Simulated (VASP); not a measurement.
# PF2 (P6/mmm) in VASP: further runs

PF2 is run at these levels: PBE+D3(BJ); tasks: single point.

Program: VASP 6.6.1. These are calculated values, not measurements. Logs are shortened: lines on timing, memory, paths and dates and some standing lists are left out, and cuts for length are marked.

### 1 The cell of the first run

The structure is hexagonal, space group P6/mmm (No. 191). The conventional cell has a = 3.925 Å, b = 3.925 Å, c = 2.831 Å, α = 90.00°, β = 90.00°, γ = 120.00°. P (site symmetry 6/mmm) has 12 F at 2.67 Å and 2 P at 2.83 Å within 3.5 Å. Within 3.0 Å of F (site symmetry -6m2) lie 5 F at 2.27 to 2.83 Å and 6 P at 2.67 Å.

The cell was generated, and may not be a known phase.

### 2 Single point, PBE+D3(BJ), collinear spin

Contents of INCAR:

```
SYSTEM = PF2
ALGO = Normal ; EDIFF = 1E-6
ENCUT = 600 ; GGA = PE
GGA_COMPAT = .FALSE. ; ISIF = 2
ISMEAR = 0 ; ISPIN = 2
IVDW = 12 ; LASPH = .TRUE.
LCHARG = .TRUE. ; LELF = .TRUE.
LORBIT = 11 ; LREAL = .FALSE.
LVHAR = .TRUE. ; LWAVE = .FALSE.
MAGMOM = 0 1 1 ; NBANDS = 20
NELM = 200 ; PREC = Accurate
SIGMA = 0.1
```

Contents of KPOINTS:

```
k-points
0
G
  6 6 6
  0 0 0
```

Contents of POSCAR:

```
PF2
1.0
    3.9253549200      0.0000000000      0.0000000000
   -1.9626774600      3.3994570800      0.0000000000
    0.0000000000      0.0000000000      2.8309504600
P F
1 2
Direct
    0.0000000000      0.0000000000      0.0000000000
    0.3333333300      0.6666666700      0.5000000000
    0.6666666700      0.3333333300      0.5000000000
```

Potentials or basis: VASP PAW PBE potentials, release 64 (P, F).

Run with:

```sh
$ cat potpaw_PBE.64/P/POTCAR potpaw_PBE.64/F/POTCAR > POTCAR
$ mpirun -np 1 vasp_std > vasp.out
```

OUTCAR:

```text
SYSTEM = PF2
   EDIFF = 1E-6
   ENCUT = 600
   GGA = PE
   ISIF = 2
   ISMEAR = 0
   ISPIN = 2
   IVDW = 12
   LASPH = .TRUE.
   LORBIT = 11
   LREAL = .FALSE.
   NELM = 200
   PREC = Accurate
 IVDW          = 12

 ion  position               nearest neighbor table
   1  0.000  0.000  0.000-
   2  0.333  0.667  0.500-
   3  0.667  0.333  0.500-

  LATTYP: Found a hexagonal cell.
 ALAT       =     3.9253549200
 C/A-ratio  =     0.7211960492

  Lattice vectors:

 A1 = (   3.9253549200,   0.0000000000,   0.0000000000)
 A2 = (  -1.9626774600,   3.3994570800,   0.0000000000)
 A3 = (   0.0000000000,   0.0000000000,   2.8309504600)

Analysis of symmetry for initial positions (statically):
=====================================================================
 Subroutine PRICEL returns:
 Original cell was already a primitive cell.

 Routine SETGRP: Setting up the symmetry group for a
 hexagonal supercell.

 Subroutine GETGRP returns: Found 24 space group operations
 (whereof 24 operations were pure point group operations)
 out of a pool of 24 trial point group operations.

The static configuration has the point symmetry D_6h.

Analysis of symmetry for dynamics (positions and initial velocities):
=====================================================================
 Subroutine PRICEL returns:
 Original cell was already a primitive cell.

 Routine SETGRP: Setting up the symmetry group for a
 hexagonal supercell.

 Subroutine GETGRP returns: Found 24 space group operations
 (whereof 24 operations were pure point group operations)
 out of a pool of 24 trial point group operations.

The dynamic configuration has the point symmetry D_6h.

Analysis of structural, dynamic, and magnetic symmetry:
=====================================================================
 Subroutine PRICEL returns:
 Original cell was already a primitive cell.

 Routine SETGRP: Setting up the symmetry group for a
 hexagonal supercell.

 Subroutine GETGRP returns: Found 24 space group operations
 (whereof 24 operations were pure point group operations)
 out of a pool of 24 trial point group operations.

The overall configuration has the point symmetry D_6h.

 Subroutine INISYM returns: Found 24 space group operations
 (whereof 24 operations are pure point group operations),
 and found     1 'primitive' translations

----------------------------------------------------------------------------------------

                                     Primitive cell

  volume of cell :      37.7764

  direct lattice vectors                    reciprocal lattice vectors
     3.925354920  0.000000000  0.000000000     0.254754034  0.147082310  0.000000000
    -1.962677460  3.399457080  0.000000000     0.000000000  0.294164620  0.000000000
     0.000000000  0.000000000  2.830950460     0.000000000  0.000000000  0.353238255

  length of vectors
     3.925354920  3.925354920  2.830950460     0.294164620  0.294164620  0.353238255

  position of ions in fractional coordinates (direct lattice)
     0.000000000  0.000000000  0.000000000
     0.333333330  0.666666670  0.500000000
     0.666666670  0.333333330  0.500000000

  ion indices of the primitive-cell ions
   primitive index   ion index
                 1           1
                 2           2
                 3           3

----------------------------------------------------------------------------------------

 KPOINTS: k-points

Automatic generation of k-mesh.
 Grid dimensions read from file:
 generate k-points for:    6    6    6

 Generating k-lattice:

  Cartesian coordinates                     Fractional coordinates (reciprocal lattice)
     0.042459006  0.024513718  0.000000000     0.166666667  0.000000000  0.000000000
     0.000000000  0.049027437  0.000000000     0.000000000  0.166666667  0.000000000
     0.000000000  0.000000000  0.058873042     0.000000000  0.000000000  0.166666667

  Length of vectors
     0.049027437  0.049027437  0.058873042

  Shift w.r.t. Gamma in fractional coordinates (k-lattice)
     0.000000000  0.000000000  0.000000000

 Subroutine IBZKPT returns following result:
 ===========================================

 Found     28 irreducible k-points:

 Following reciprocal coordinates:
            Coordinates               Weight
  0.000000  0.000000  0.000000      1.000000
  0.166667 -0.000000  0.000000      6.000000
  0.333333  0.000000  0.000000      6.000000
  0.500000 -0.000000  0.000000      3.000000
  0.166667  0.166667  0.000000      6.000000
  0.333333  0.166667  0.000000     12.000000
[... 16 lines left out ...]
  0.166667 -0.000000  0.500000      6.000000
  0.333333  0.000000  0.500000      6.000000
 [... further k-points ...]
   k-points           NKPTS =     28   k-points in BZ     NKDIM =     28   number of bands    NBANDS=     20
   number of dos      NEDOS =    301   number of ions     NIONS =      3
   total plane-waves  NPLWV =  24576
   dimension x,y,z NGX =    32 NGY =   32 NGZ =   24
   dimension x,y,z NGXF=    64 NGYF=   64 NGZF=   48
   ions per type =               1   2
   NGX,Y,Z   is equivalent  to a cutoff of  13.55, 13.55, 14.09 a.u.
   NGXF,Y,Z  is equivalent  to a cutoff of  27.11, 27.11, 28.19 a.u.
 SYSTEM =  PF2
   PREC   = accura    normal or accurate (medium, high low for compatibility)
   ISTART =      0    job   : 0-new  1-cont  2-samecut
   ICHARG =      2    charge: 1-file 2-atom 10-const
   ISPIN  =      2    spin polarized calculation?
   LNONCOLLINEAR =      F non collinear calculations
   LSORBIT =      F    spin-orbit coupling
   LASPH  =      T    aspherical Exc in radial PAW
   ENCUT  =  600.0 eV  44.10 Ry    6.64 a.u.   7.84  7.84  5.65*2*pi/ulx,y,z
   NELM   =    200;   NELMIN=  2; NELMDL= -5     # of ELM steps
   EDIFF  = 0.1E-05   stopping-criterion for ELM
   LREAL  =      F    real-space projection
   EDIFFG = 0.1E-04   stopping-criterion for IOM
   NSW    =      0    number of steps for IOM
   IBRION =     -1    ionic relax: 0-MD 1-quasi-New 2-CG
   NFREE  =      0    steps in history (QN), initial steepest desc. (CG)
   ISIF   =      2    stress and relaxation
   ISYM   =      2    0-nonsym 1-usesym 2-fastsym
   POTIM  = 0.5000    time-step for ionic-motion
   TEBEG  =    0.0;   TEEND  =   0.0 temperature during run
   PSTRESS=    0.0 pullay stress
   NELECT =      19.0000    total number of electrons
   NUPDOWN=      -1.0000    fix difference up-down
   EMIN   =  10.00;   EMAX   =-10.00  energy-range for DOS
   EFERMI =   0.00;   METHOD = LEGACY
   ISMEAR =     0;   SIGMA  =   0.10  broadening in eV -4-tet -1-fermi 0-gaus
   EFERMI_NEDOS =   21; number of points for ismear=-14 and -15
   IALGO  =     38    algorithm
   IMIX   =      4    mixing-type and parameters
     AMIX     =   0.40;   BMIX     =  1.00
     AMIX_MAG =   1.60;   BMIX_MAG =  1.00
  volume/ion in A,a.u.               =      12.59        84.98
  Fermi-wavevector in a.u.,A,eV,Ry     =   1.301924  2.460280 23.061973  1.695007
  Thomas-Fermi vector in A             =   2.433026
   LORBIT       =     11    0 simple, 1 ext, 2 COOP (PROOUT), +10 PAW based schemes
   GGA     = PE    functional components
   LHFCALC =     F    Hartree Fock is set to
   AEXX    =    0.0000 exact exchange contribution
   IVDW    =    12    specifies the selected vdW correction
   LEPSILON=     F    determine dielectric tensor
   LRPA    =     F    only Hartree local field effects (RPA)
 spin polarized calculation
 Gauss-broadening in eV      SIGMA  =   0.10
  energy-cutoff  :      600.00
  volume of cell :       37.78
 maximum number of plane-waves:      1277
 NGX is ok and might be reduce to    32

 number of electron      19.0000004 magnetization      -0.0005013

 number of electron      19.0000004 magnetization       0.0000158

 Free energy of the ion-electron system (eV)
  ---------------------------------------------------
  ext. energy  EPLUGINS =         0.00000000
  ---------------------------------------------------
  free energy    TOTEN  =        -9.51693727 eV

  energy without entropy =       -9.51076695  energy(sigma->0) =       -9.51385211

 E-fermi :   2.9479     XC(G=0): -10.3596

 val. band max:        2.9394132959   @ k =   0.3333   0.0000   0.0000
 cond. band min:       3.0214301517   @ k =   0.5000  -0.0000   0.0000
 fundamental gap:      0.0820168558
 Fermi energy:         2.9479432077

 spin component 1

 k-point     1 :       0.0000    0.0000    0.0000
  band No.  band energies     occupation
      1     -19.5954      1.00000
      2     -17.8777      1.00000
      3      -7.2898      1.00000
      4      -1.3713      1.00000
      5      -1.3713      1.00000
      6      -0.2789      1.00000
[... 12 lines left out ...]
     19      21.1590      0.00000
     20      25.3470      0.00000
[... 507 lines left out ...]
 k-point    24 :       0.3333    0.0000    0.5000
  band No.  band energies     occupation
      1     -18.9181      1.00000
      2     -18.0482      1.00000
      3      -5.9389      1.00000
      4      -2.1960      1.00000
      5      -1.6706      1.00000
      6      -1.3834      1.00000
[... 12 lines left out ...]
     19      24.0307      0.00000
     20      24.1590      0.00000

 [... further k-points ...]

 spin component 2

 k-point     1 :       0.0000    0.0000    0.0000
  band No.  band energies     occupation
      1     -19.5953      1.00000
      2     -17.8776      1.00000
      3      -7.2898      1.00000
      4      -1.3711      1.00000
      5      -1.3711      1.00000
      6      -0.2789      1.00000
[... 12 lines left out ...]
     19      21.1591      0.00000
     20      25.3470      0.00000
[... 507 lines left out ...]
 k-point    24 :       0.3333    0.0000    0.5000
  band No.  band energies     occupation
      1     -18.9180      1.00000
      2     -18.0481      1.00000
      3      -5.9391      1.00000
      4      -2.1959      1.00000
      5      -1.6706      1.00000
      6      -1.3833      1.00000
[... 12 lines left out ...]
     19      24.0307      0.00000
     20      24.1592      0.00000

 [... further k-points ...]

------------------------ aborting loop because EDIFF is reached ----------------------------------------

 Edisp (eV)   -0.42056

 E8    (eV) :    -0.1347

  FORCE on cell =-STRESS in cart. coord.  units (eV):
  Direction    XX          YY          ZZ          XY          YZ          ZX
  --------------------------------------------------------------------------------------
  -------------------------------------------------------------------------------------
  Total       0.22325     0.22325    -7.68787     0.00000    -0.00000     0.00000
  in kB       9.46855     9.46855  -326.05889     0.00000    -0.00000     0.00000
  external pressure =     -102.37 kB  Pullay stress =        0.00 kB

 VOLUME and BASIS-vectors are now :
 -----------------------------------------------------------------------------
  energy-cutoff  :      600.00
  volume of cell :       37.78
      direct lattice vectors                 reciprocal lattice vectors
     3.925354920  0.000000000  0.000000000     0.254754034  0.147082310  0.000000000
    -1.962677460  3.399457080  0.000000000     0.000000000  0.294164620  0.000000000
     0.000000000  0.000000000  2.830950460     0.000000000  0.000000000  0.353238255

 POSITION                                       TOTAL-FORCE (eV/Angst)
 -----------------------------------------------------------------------------------
      0.00000      0.00000      0.00000        -0.000000      0.000000      0.000000
     -0.00000      2.26630      1.41548         0.000000     -0.000000      0.000000
      1.96268      1.13315      1.41548        -0.000000      0.000000      0.000000
 -----------------------------------------------------------------------------------
    total drift:                               -0.000000      0.000000     -0.000000

  FREE ENERGIE OF THE ION-ELECTRON SYSTEM (eV)
  ---------------------------------------------------
  free  energy   TOTEN  =        -9.9375007813 eV

  energy  without entropy=       -9.9313304615  energy(sigma->0) =       -9.93441562

 total charge

# of ion       s       p       d       tot
------------------------------------------
    1        1.256   0.795   0.000   2.052
    2        1.752   4.222   0.000   5.975
    3        1.752   4.222   0.000   5.975
--------------------------------------------------
tot          4.761   9.240   0.000  14.001

 magnetization (x)

# of ion       s       p       d       tot
------------------------------------------
    1       -0.000  -0.000   0.000  -0.000
    2       -0.000   0.000   0.000   0.000
    3       -0.000   0.000   0.000   0.000
--------------------------------------------------
tot         -0.000   0.000   0.000   0.000
```

Run time: 27 s. Hardware: 1 thread of Intel Xeon 8481C, shared host; peak memory 0.2 GiB.

Results:

```yaml
Free_energy: -9.9375 eV
Pressure: -10.2 GPa
Net_moment: 0.00 μB per cell
Valence_electrons_inside_the_program's_atomic_spheres: P 2.05; F 5.97
Dispersion_energy_per_atom: -0.140 eV
```

Stress tensor (GPa, compression positive):
```
  0.95   0.00   0.00
  0.00   0.95   0.00
  0.00   0.00 -32.61
```

Levels at points of the mesh, in eV from the Fermi level:
Spin up:
```
           k point  band 8  band 9  band 10  band 11  band 12  band 13
(0.00, 0.00, 0.00)   -3.03   -1.76     1.70     1.70     4.40     7.67
(0.50, 0.00, 0.00)   -2.15   -1.37     0.07     1.43     3.97     8.57
(0.00, 0.00, 0.50)   -2.87   -1.93    -1.93     0.98     0.98    10.30
(0.50, 0.00, 0.50)   -2.04   -1.19    -0.48     0.46     1.95     9.97
```
Spin down:
```tsv
k point	band 7	band 8	band 9	band 10	band 11	band 12	band 13	band 14
(0.00, 0.00, 0.00)	-3.23	-3.03	-1.76	1.70	1.70	4.40	7.67	11.90
(0.50, 0.00, 0.00)	-2.51	-2.15	-1.37	0.07	1.43	3.97	8.57	11.06
(0.00, 0.00, 0.50)	-2.92	-2.87	-1.93	-1.93	0.98	0.98	10.30	10.30
(0.50, 0.00, 0.50)	-3.40	-2.04	-1.19	-0.48	0.46	1.95	9.97	11.29
```

Caveat: the k points lie up to 0.37 Å⁻¹ apart.

### 3 Single point, PBE+D3(BJ), collinear spin

This run uses another cell than the first one, of 10.51 Å³/atom.

Contents of INCAR:

```
SYSTEM = PF2
PREC = Accurate
ENCUT = 600
EDIFF = 1E-6
ISMEAR = 0
SIGMA = 0.1
LREAL = .FALSE.
LASPH = .TRUE.
NELM = 200
ALGO = Normal
ISIF = 2
LWAVE = .FALSE.
LCHARG = .TRUE.
ISPIN = 2
MAGMOM = 0 1 1
LORBIT = 11
GGA = PE
IVDW = 12
LELF = .TRUE.
LVHAR = .TRUE.
NBANDS = 20
GGA_COMPAT = .FALSE.
```

Contents of KPOINTS:

```
regular mesh
0
G
  6 6 8
  0 0 0
```

Contents of POSCAR:

```
PF2
1.0
    3.8736313658      0.0000000000      0.0000000000
   -1.9368156829      3.3546631677      0.0000000000
    0.0000000000      0.0000000000      2.4264091446
P F
1 2
Direct
    0.0000000000      0.0000000000      0.0000000000
    0.3333333333      0.6666666667      0.5000000000
    0.6666666667      0.3333333333      0.5000000000
```

Potentials or basis: VASP PAW PBE potentials, release 64 (P, F).

Run with:

```sh
$ cat potpaw_PBE.64/P/POTCAR potpaw_PBE.64/F/POTCAR > POTCAR
$ mpirun -np 1 vasp_std > vasp.out
```

Run time: 32 s. Hardware: 1 thread of Intel Xeon 8481C, shared host; peak memory 0.19 GiB.

It converged, with:

| Quantity | Value |
| --- | --- |
| Free energy | -10.6091 eV |
| Pressure | -1.2 GPa |
| Net moment | 0.00 μB per cell |
| Valence electrons inside the program's atomic spheres | P 2.10; F 6.01 |
| Dispersion energy per atom | -0.163 eV |

Stress tensor (GPa, compression positive):
```
 1.28  0.00  0.00
 0.00  1.28  0.00
 0.00  0.00 -6.25
```

Levels at points of the mesh, in eV from the Fermi level:
Spin up:
| k point | band 7 | band 8 | band 9 | band 10 | band 11 | band 12 | band 13 | band 14 |
| --- | --- | --- | --- | --- | --- | --- | --- | --- |
| (0.00, 0.00, 0.00) | -4.92 | -2.74 | -1.76 | 1.38 | 1.38 | 7.58 | 7.99 | 12.31 |
| (0.50, 0.00, 0.00) | -2.44 | -2.37 | -2.07 | -0.26 | 1.15 | 7.26 | 9.05 | 11.10 |
| (0.00, 0.00, 0.50) | -4.21 | -3.33 | -2.84 | -2.84 | 1.26 | 1.26 | 9.39 | 9.39 |
| (0.50, 0.00, 0.50) | -4.57 | -2.85 | -1.96 | -1.91 | 0.69 | 2.49 | 8.78 | 9.91 |
Spin down:
```tsv
k point	band 7	band 8	band 9	band 10	band 11	band 12	band 13	band 14
(0.00, 0.00, 0.00)	-4.92	-2.74	-1.76	1.38	1.38	7.58	7.99	12.31
(0.50, 0.00, 0.00)	-2.44	-2.37	-2.07	-0.26	1.15	7.26	9.05	11.10
(0.00, 0.00, 0.50)	-4.21	-3.33	-2.84	-2.84	1.26	1.26	9.39	9.39
(0.50, 0.00, 0.50)	-4.57	-2.85	-1.96	-1.91	0.69	2.49	8.78	9.91
```

Caveat: the stress differs along the axes, from -6 to 1 GPa.
